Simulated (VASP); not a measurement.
# Ga2Mo (Fd-3m) in VASP: notebook

The runs below take Ga2Mo through single point, relaxation of cell and atoms, with PBE.

All numbers are computed with VASP 6.6.1; they aren't measurements. Logs are shortened: lines on timing, memory, paths and dates and some standing lists are left out, and cuts for length are marked.

## 1. The cell of the first run

Symmetry: Fd-3m, No. 227, cubic system. The conventional cell has a = 7.122 Å, b = 7.122 Å, c = 7.122 Å, α = 90.00°, β = 90.00°, γ = 90.00°. Ga (site symmetry -3m) has 6 Ga at 2.52 Å and 6 Mo at 2.95 Å within 3.3 Å. Within 3.9 Å of Mo (site symmetry -43m) lie 12 Ga at 2.95 Å and 4 Mo at 3.08 Å.

## 2. Single point, PBE

File INCAR:

```
SYSTEM = Ga2Mo
PREC     = Accurate       ! precision mode
ENCUT    = 520            ! plane-wave cutoff, eV
EDIFF    = 1E-6           ! SCF threshold, eV
ISMEAR   = 0              ! smearing method
SIGMA    = 0.1            ! smearing width, eV
LREAL    = .FALSE.        ! projectors in reciprocal space
LASPH    = .TRUE.         ! aspherical terms in the spheres
NELM     = 80             ! most SCF steps
ALGO     = Fast           ! electronic algorithm
ISIF     = 2              ! what is computed and relaxed
LWAVE    = .FALSE.        ! write WAVECAR
LCHARG   = .TRUE.         ! write CHGCAR
GGA      = PE             ! functional
LELF     = .TRUE.         ! ELF
LVHAR    = .TRUE.       
NBANDS   = 49             ! bands
```

File KPOINTS:

```
regular mesh
0
G
  10 10 10
  0 0 0
```

File POSCAR:

```
Ga2Mo
1.0
    0.0000000000      3.5608097845      3.5608097845
    3.5608097845      0.0000000000      3.5608097845
    3.5608097845      3.5608097845      0.0000000000
Ga Mo
4 2
Direct
    0.1250000000      0.1250000000      0.1250000000
    0.6250000000      0.1250000000      0.1250000000
    0.1250000000      0.1250000000      0.6250000000
    0.1250000000      0.6250000000      0.1250000000
    0.5000000000      0.5000000000      0.5000000000
    0.7500000000      0.7500000000      0.7500000000
```

Potentials or basis: VASP PAW PBE potentials, release 64 (Ga_d, Mo_sv).

The run is started by

```bash
> cat potpaw_PBE.64/Ga_d/POTCAR potpaw_PBE.64/Mo_sv/POTCAR > POTCAR
> mpirun -np 1 vasp_std > vasp.out
```

OUTCAR:

```text
SYSTEM = Ga2Mo
   PREC = Accurate
   ENCUT = 520
   EDIFF = 1E-6
   ISMEAR = 0
   LREAL = .FALSE.
   LASPH = .TRUE.
   NELM = 80
   ISIF = 2
   GGA = PE

 ion  position               nearest neighbor table
   1  0.125  0.125  0.125-   2 2.52   3 2.52   4 2.52   3 2.52   4 2.52   2 2.52   6 2.95   5 2.95
                             6 2.95   5 2.95   6 2.95   5 2.95
   2  0.625  0.125  0.125-   1 2.52   3 2.52   4 2.52   1 2.52   3 2.52   4 2.52   6 2.95   5 2.95
                             5 2.95   6 2.95   5 2.95   6 2.95
   3  0.125  0.125  0.625-   1 2.52   1 2.52   2 2.52   4 2.52   4 2.52   2 2.52   6 2.95   5 2.95
                             6 2.95   5 2.95   6 2.95   5 2.95
   4  0.125  0.625  0.125-   1 2.52   3 2.52   1 2.52   2 2.52   3 2.52   2 2.52   6 2.95   5 2.95
                             6 2.95   5 2.95   6 2.95   5 2.95
   5  0.500  0.500  0.500-   1 2.95   1 2.95   1 2.95   2 2.95   3 2.95   4 2.95   4 2.95   2 2.95
                             4 2.95   3 2.95   2 2.95   3 2.95   6 3.08   6 3.08   6 3.08   6 3.08
   6  0.750  0.750  0.750-   2 2.95   3 2.95   4 2.95   1 2.95   1 2.95   1 2.95   2 2.95   2 2.95
                             3 2.95   4 2.95   3 2.95   4 2.95   5 3.08   5 3.08   5 3.08   5 3.08

  LATTYP: Found a face centered cubic cell.
 ALAT       =     7.1216195690

  Lattice vectors:

 A1 = (   0.0000000000,   3.5608097845,   3.5608097845)
 A2 = (   3.5608097845,   0.0000000000,   3.5608097845)
 A3 = (   3.5608097845,   3.5608097845,   0.0000000000)

Analysis of symmetry for initial positions (statically):
=====================================================================
 Subroutine PRICEL returns:
 Original cell was already a primitive cell.

 Routine SETGRP: Setting up the symmetry group for a
 face centered cubic supercell.

 Subroutine GETGRP returns: Found 48 space group operations
 (whereof 24 operations were pure point group operations)
 out of a pool of 48 trial point group operations.

The static configuration has the point symmetry T_d .
 The point group associated with its full space group is O_h .

Analysis of symmetry for dynamics (positions and initial velocities):
=====================================================================
 Subroutine PRICEL returns:
 Original cell was already a primitive cell.

 Routine SETGRP: Setting up the symmetry group for a
 face centered cubic supercell.

 Subroutine GETGRP returns: Found 48 space group operations
 (whereof 24 operations were pure point group operations)
 out of a pool of 48 trial point group operations.

The dynamic configuration has the point symmetry T_d .
 The point group associated with its full space group is O_h .

 Subroutine INISYM returns: Found 48 space group operations
 (whereof 24 operations are pure point group operations),
 and found     1 'primitive' translations

----------------------------------------------------------------------------------------

                                     Primitive cell

  volume of cell :      90.2976

  direct lattice vectors                    reciprocal lattice vectors
     0.000000000  3.560809784  3.560809784    -0.140417498  0.140417498  0.140417498
     3.560809784  0.000000000  3.560809784     0.140417498 -0.140417498  0.140417498
     3.560809784  3.560809784  0.000000000     0.140417498  0.140417498 -0.140417498

  length of vectors
     5.035745490  5.035745490  5.035745490     0.243210240  0.243210240  0.243210240

  position of ions in fractional coordinates (direct lattice)
     0.125000000  0.125000000  0.125000000
     0.625000000  0.125000000  0.125000000
     0.125000000  0.125000000  0.625000000
     0.125000000  0.625000000  0.125000000
     0.500000000  0.500000000  0.500000000
     0.750000000  0.750000000  0.750000000

  ion indices of the primitive-cell ions
   primitive index   ion index
                 1           1
                 2           2
                 3           3
                 4           4
                 5           5
                 6           6

----------------------------------------------------------------------------------------

 KPOINTS: regular mesh

Automatic generation of k-mesh.
 Grid dimensions read from file:
 generate k-points for:   10   10   10

 Generating k-lattice:

  Cartesian coordinates                     Fractional coordinates (reciprocal lattice)
    -0.014041750  0.014041750  0.014041750     0.100000000  0.000000000  0.000000000
     0.014041750 -0.014041750  0.014041750     0.000000000  0.100000000  0.000000000
     0.014041750  0.014041750 -0.014041750     0.000000000  0.000000000  0.100000000

  Length of vectors
     0.024321024  0.024321024  0.024321024

  Shift w.r.t. Gamma in fractional coordinates (k-lattice)
     0.000000000  0.000000000  0.000000000

 Subroutine IBZKPT returns following result:
 ===========================================

 Found     47 irreducible k-points:

 Following reciprocal coordinates:
            Coordinates               Weight
  0.000000  0.000000  0.000000      1.000000
  0.100000  0.000000  0.000000      8.000000
  0.200000  0.000000  0.000000      8.000000
  0.300000  0.000000  0.000000      8.000000
  0.400000  0.000000  0.000000      8.000000
  0.500000  0.000000  0.000000      4.000000
[... 16 lines left out ...]
  0.300000  0.300000  0.000000      6.000000
  0.400000  0.300000  0.000000     24.000000
 [... further k-points ...]
   k-points           NKPTS =     47   k-points in BZ     NKDIM =     47   number of bands    NBANDS=     49
   number of dos      NEDOS =    301   number of ions     NIONS =      6
   total plane-waves  NPLWV =  64000
   dimension x,y,z NGX =    40 NGY =   40 NGZ =   40
   dimension x,y,z NGXF=    80 NGYF=   80 NGZF=   80
   ions per type =               4   2
   NGX,Y,Z   is equivalent  to a cutoff of  13.21, 13.21, 13.21 a.u.
   NGXF,Y,Z  is equivalent  to a cutoff of  26.41, 26.41, 26.41 a.u.
 SYSTEM =  Ga2Mo
   PREC   = accura    normal or accurate (medium, high low for compatibility)
   ISTART =      0    job   : 0-new  1-cont  2-samecut
   ICHARG =      2    charge: 1-file 2-atom 10-const
   ISPIN  =      1    spin polarized calculation?
   LNONCOLLINEAR =      F non collinear calculations
   LSORBIT =      F    spin-orbit coupling
   LASPH  =      T    aspherical Exc in radial PAW
   ENCUT  =  520.0 eV  38.22 Ry    6.18 a.u.   9.36  9.36  9.36*2*pi/ulx,y,z
   NELM   =     80;   NELMIN=  2; NELMDL= -5     # of ELM steps
   EDIFF  = 0.1E-05   stopping-criterion for ELM
   LREAL  =      F    real-space projection
   EDIFFG = 0.1E-04   stopping-criterion for IOM
   NSW    =      0    number of steps for IOM
   IBRION =     -1    ionic relax: 0-MD 1-quasi-New 2-CG
   NFREE  =      0    steps in history (QN), initial steepest desc. (CG)
   ISIF   =      2    stress and relaxation
   ISYM   =      2    0-nonsym 1-usesym 2-fastsym
   POTIM  = 0.5000    time-step for ionic-motion
   TEBEG  =    0.0;   TEEND  =   0.0 temperature during run
   PSTRESS=    0.0 pullay stress
   NELECT =      80.0000    total number of electrons
   NUPDOWN=      -1.0000    fix difference up-down
   EMIN   =  10.00;   EMAX   =-10.00  energy-range for DOS
   EFERMI =   0.00;   METHOD = LEGACY
   ISMEAR =     0;   SIGMA  =   0.10  broadening in eV -4-tet -1-fermi 0-gaus
   EFERMI_NEDOS =   21; number of points for ismear=-14 and -15
   IALGO  =     68    algorithm
   IMIX   =      4    mixing-type and parameters
     AMIX     =   0.40;   BMIX     =  1.00
     AMIX_MAG =   1.60;   BMIX_MAG =  1.00
  volume/ion in A,a.u.               =      15.05       101.56
  Fermi-wavevector in a.u.,A,eV,Ry     =   1.572339  2.971289 33.636982  2.472248
  Thomas-Fermi vector in A             =   2.673788
   LORBIT       =      0    0 simple, 1 ext, 2 COOP (PROOUT), +10 PAW based schemes
   GGA     = PE    functional components
   LHFCALC =     F    Hartree Fock is set to
   AEXX    =    0.0000 exact exchange contribution
   IVDW    =     0    specifies the selected vdW correction
   LEPSILON=     F    determine dielectric tensor
   LRPA    =     F    only Hartree local field effects (RPA)
 non-spin polarized calculation
 RMM-DIIS sequential band-by-band and
 Gauss-broadening in eV      SIGMA  =   0.10
  energy-cutoff  :      520.00
  volume of cell :       90.30
 maximum number of plane-waves:      2454
 NGX is ok and might be reduce to    40

 number of electron      80.0000027 magnetization

 Free energy of the ion-electron system (eV)
  ---------------------------------------------------
  ext. energy  EPLUGINS =         0.00000000
  ---------------------------------------------------
  free energy    TOTEN  =       -31.66259049 eV

  energy without entropy =      -31.63652789  energy(sigma->0) =      -31.64955919

 E-fermi :  10.0525     XC(G=0): -12.6963

 val. band max:       10.0410620923   @ k =  -0.3000   0.2000   0.0000
 cond. band min:      10.0565940063   @ k =  -0.4000   0.4000   0.0000
 fundamental gap:      0.0155319139
 Fermi energy:        10.0524659082

 k-point     1 :       0.0000    0.0000    0.0000
  band No.  band energies     occupation
      1     -51.1758      2.00000
      2     -51.1236      2.00000
      3     -25.3274      2.00000
      4     -25.3274      2.00000
      5     -25.3274      2.00000
      6     -25.1677      2.00000
[... 41 lines left out ...]
     48      14.2357      0.00000
     49      14.2369      0.00000

 k-point     2 :       0.1000    0.0000    0.0000
  band No.  band energies     occupation
      1     -51.1748      2.00000
      2     -51.1245      2.00000
      3     -25.3291      2.00000
      4     -25.3291      2.00000
      5     -25.3270      2.00000
      6     -25.1685      2.00000
[... 41 lines left out ...]
     48      13.9495      0.00000
     49      14.0205      0.00000

 k-point     3 :       0.2000    0.0000    0.0000
  band No.  band energies     occupation
      1     -51.1721      2.00000
      2     -51.1272      2.00000
      3     -25.3336      2.00000
      4     -25.3336      2.00000
      5     -25.3261      2.00000
      6     -25.1705      2.00000
[... 1081 lines left out ...]
     48      14.6547      0.00000
     49      15.4540      0.00000

 k-point    24 :       0.4000    0.3000    0.0000
  band No.  band energies     occupation
      1     -51.1612      2.00000
      2     -51.1381      2.00000
      3     -25.3568      2.00000
      4     -25.3553      2.00000
      5     -25.2856      2.00000
      6     -25.2127      2.00000
[... 41 lines left out ...]
     48      15.4093      0.00000
     49      15.6953      0.00000

 [... further k-points ...]
[... 5 lines left out ...]
  --------------------------------------------------------------------------------------
  -------------------------------------------------------------------------------------
  Total        0.2246355      0.2246355      0.2246355     -0.0000000     -0.0000000      0.0000000
  in kB        3.9857739      3.9857739      3.9857739     -0.0000000     -0.0000000      0.0000000
  external PRESSURE =       3.9857739 kB  Pullay stress =       0.0000000 kB

 VOLUME and BASIS-vectors are now :
 -----------------------------------------------------------------------------
  energy-cutoff  :      520.00
  volume of cell :       90.30
      direct lattice vectors                 reciprocal lattice vectors
     0.000000000  3.560809784  3.560809784    -0.140417498  0.140417498  0.140417498
     3.560809784  0.000000000  3.560809784     0.140417498 -0.140417498  0.140417498
     3.560809784  3.560809784  0.000000000     0.140417498  0.140417498 -0.140417498

 POSITION                                       TOTAL-FORCE (eV/Angst)
 -----------------------------------------------------------------------------------
      0.89020      0.89020      0.89020         0.000000      0.000000      0.000000
      0.89020      2.67061      2.67061         0.000000      0.000000      0.000000
      2.67061      2.67061      0.89020         0.000000      0.000000      0.000000
      2.67061      0.89020      2.67061         0.000000      0.000000      0.000000
      3.56081      3.56081      3.56081        -0.000000     -0.000000     -0.000000
      5.34121      5.34121      5.34121         0.000000      0.000000      0.000000
 -----------------------------------------------------------------------------------
    total drift:                                0.000000     -0.000000      0.000000

  FREE ENERGIE OF THE ION-ELECTRON SYSTEM (eV)
  ---------------------------------------------------
  free  energy   TOTEN  =       -31.6625904916 eV

  energy  without entropy=      -31.6365278902  energy(sigma->0) =      -31.64955919
```

It took 3 min on 1 thread of Intel Xeon 6975P-C (Granite Rapids), shared host; peak memory 0.34 GiB.

Results:

- Free energy: -31.6626 eV
- Pressure: 0.4 GPa
- Band gap on the k mesh: zero (bands 40 and 41 overlap by 1.03 eV)

## 3. Relaxation of cell and atoms, PBE

File INCAR:

```
ALGO = Fast ; EDIFF = 1E-7
EDIFFG = -0.01 ; ENCUT = 600
GGA = PE ; IBRION = 2
ISIF = 3 ; ISMEAR = 0
LASPH = True ; LCHARG = False
LREAL = False ; LWAVE = False
NELM = 100 ; NSW = 100
PREC = Accurate ; SIGMA = 0.1
```

File KPOINTS:

```
k-points
0
Gamma
  10 10 10
```

POSCAR, as its differences from that of step 2:

```diff
@@ -2,5 +2,5 @@
 1.0
-    0.0000000000      3.5608097845      3.5608097845
-    3.5608097845      0.0000000000      3.5608097845
-    3.5608097845      3.5608097845      0.0000000000
+    0.0000000000      3.5620762872      3.5620762872
+    3.5620762872      0.0000000000      3.5620762872
+    3.5620762872      3.5620762872      0.0000000000
 Ga Mo
```

Potentials or basis: VASP PAW PBE potentials, release 64 (Ga_d, Mo_sv).

The run is started by

```bash
> cat potpaw_PBE.64/Ga_d/POTCAR potpaw_PBE.64/Mo_sv/POTCAR > POTCAR
> mpirun -np 1 vasp_std > vasp.out
```

It took 7.1 min on 1 thread of Intel Xeon 6975P-C (Granite Rapids), shared host; peak memory 0.38 GiB.

It converged, with:

```
Free energy                           : -31.6620 eV
Relaxed volume                        : 15.08 Å³/atom
Relaxed cell                          : a = 5.040 Å, b = 5.040 Å, c = 5.040 Å, α = 60.00°, β = 60.00°, γ = 60.00°
Space group after relaxing (to 0.1 Å) : Fd-3m (No. 227)
Energy gained by relaxing             : 0.0 meV/atom
Ionic steps                           : 3
Pressure after relaxing               : 0.0 GPa
Band gap on the k mesh                : zero (bands 40 and 41 overlap by 1.03 eV)
```

Final structure:
```xyz
6
Lattice="0.0000 3.5635 3.5635 3.5635 0.0000 3.5635 3.5635 3.5635 0.0000" Properties=species:S:1:pos:R:3 pbc="T T T"
Ga    0.8909    0.8909    0.8909
Ga    0.8909    2.6726    2.6726
Ga    2.6726    2.6726    0.8909
Ga    2.6726    0.8909    2.6726
Mo    3.5635    3.5635    3.5635
Mo    5.3453    5.3453    5.3453
```

Levels at points of the mesh, in eV from the Fermi level:
```
           k point  band 36  band 37  band 38  band 39  band 40  band 41  band 42  band 43  band 44  band 45
(0.00, 0.00, 0.00)    -4.36    -4.20    -4.20     0.44     0.44     0.44     0.52     0.64     0.64     2.92
(0.50, 0.00, 0.00)    -2.33    -2.33    -2.23    -0.14    -0.14     0.49     1.03     1.03     1.40     1.40
(0.50, 0.50, 0.00)    -1.95    -1.90    -1.90    -0.79    -0.79    -0.43    -0.43     0.93     0.93     4.15
```
